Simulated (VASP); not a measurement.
Input of a VASP 6.6.1 run:

INCAR

```
SYSTEM = La
PREC = Accurate
ENCUT = 520
EDIFF = 1E-6
ISMEAR = -1
SIGMA = 0.05
LREAL = .FALSE.
LASPH = .TRUE.
NELM = 150
ALGO = Normal
ISIF = 2
LWAVE = .FALSE.
LCHARG = .TRUE.
ISPIN = 2
MAGMOM = 1 1
LORBIT = 11
LMAXMIX = 6
GGA = PE
LELF = .TRUE.
LVHAR = .TRUE.
NBANDS = 22
```

Contents of KPOINTS:

```
regular mesh
0
G
  16 16 9
  0 0 0
```

The input POSCAR:

```
La
1.0
    3.6754291463      0.0000000000      0.0000000000
   -1.8377145732      3.1830150106      0.0000000000
    0.0000000000      0.0000000000      5.9291652687
La
2
Direct
    0.3333333333      0.6666666667      0.2500000000
    0.6666666667      0.3333333333      0.7500000000
```

Potentials or basis: VASP PAW PBE potentials, release 64 (La).

Command:

```bash
$ cat potpaw_PBE.64/La/POTCAR > POTCAR
$ mpirun -np 1 vasp_std > vasp.out
```

Problem. What does it give for the net moment?

Solution. 0.00 μB per cell.

Problem. Estimate the pressure.

Solution. 2.4 GPa.

Stress tensor (GPa, compression positive):
```
2.31 0.00 0.00
0.00 2.31 0.00
0.00 0.00 2.67
```

Cost: the PBE single point behind this (2 atoms in its input) needed 16 min (wall time) on one MPI rank of Intel Xeon 8481C. The host was shared, so the time is rough.
